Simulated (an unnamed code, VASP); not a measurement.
## One calculation of Cd, two programs

INCAR

```
AGGAC = 1.0
AGGAX = 1.0
ALDAC = 0.0
ALDAX = 1.0
ALGO = Normal
EDIFF = 1E-6
ENCUT = 520
GGA = B5
ISIF = 2
ISMEAR = 1
IVDW = 12
LASPH = T
LCHARG = F
LREAL = F
LWAVE = F
NBANDS = 12
NELM = 60
PREC = Accurate
SIGMA = 0.1
VDW_A1 = 0.4298
VDW_A2 = 4.2359
VDW_S6 = 1.0
VDW_S8 = 2.6996
```

Contents of KPOINTS:

```
k-points
0
Gamma
  10 10 10
```

File POSCAR:

```
Cd
1.0
   -1.7760310000      1.7292220000      1.8365210000
    1.7249720000     -1.7343650000      1.7906050000
    1.8343850000      1.7927180000     -1.8416640000
Cd
1
Direct
   -0.0285750000     -0.0072820000      0.0160280000
```

File input.yaml:

```yaml
crystal:
  lattice:
    - [-1.776031, 1.729222, 1.836521]
    - [1.724972, -1.734365, 1.790605]
    - [1.834385, 1.792718, -1.841664]
  atoms:
    - { symbol: Cd, position: [-0.028575, -0.007282, 0.016028] }
hamiltonian:
  xc: blyp
  pseudopotentials: { kind: paw }
  dispersion: d3bj
kpoints:
  mp_grid: { grid: [10, 10, 10] }
  band_path:
    path:
      - [[0.0, 0.5, -0.5], [0.0, 0.0, 0.0], [-0.5, 0.0, 0.5]]
      - [[-0.5, 0.5, 0.0], [0.0, 0.0, 0.0], [0.5, 0.0, 0.0]]
      - [[0.5, 0.5, -0.5], [0.0, 0.0, 0.0], [0.0, 0.0, 0.5]]
      - [[0.0, 0.5, 0.0], [0.0, 0.0, 0.0]]
    npoints: 14
scf:
  occupations: { method: methfessel_paxton, width: 0.1 }
  n_extra_bands: 6
output:
  forces: true
  stress: true
  eigenvalues: true
  fatbands: true
```

Change from the starting cell: cell strained at random at fixed volume.

Alike in both runs: functional BLYP; dispersion D3(BJ); k mesh 10 × 10 × 10; occupations methfessel-paxton of order 1, width 0.1 eV; no spin polarisation.

|  | VASP | unnamed code |
| --- | --- | --- |
| version | VASP 6.6.1 | unnamed code |
| potentials or method | VASP PAW PBE potentials, release 64 (Cd) | unnamed-code PAW |
| plane-wave cutoff (eV) | 520 | 420 |
| valence electrons in the cell | 12 | 20 |
| task | single point | band structure |

```tsv
	VASP	unnamed code	unnamed code less VASP
gap on the k mesh at the Fermi level (eV)	none	none	-
pressure (GPa)	-0.2	-0.5	-0.31
traceless stress, the component that is largest in VASP (GPa)	-0.45	-0.46	-0.005
```

VASP's potentials were made for PBE, not for BLYP. A gap of «none» marks a metal or a gap that the smearing closes. VASP's potentials hold 12 valence electrons a cell and the unnamed code's 20, so a difference there can come from the potentials and not from the codes.

How long it took:

- unnamed code: 10 s of wall time on 1 thread of an Intel Xeon at 2.3 GHz, started by `dft run input.yaml --threads 1 --pin off --max-ram 3584MiB --backend cpu --events-out ev --progress --plain --runs-dir out`.

Each time is that of a single run on a host shared with other jobs, which can slow it. A time includes anything else that the run computed. The unnamed code was a development build.
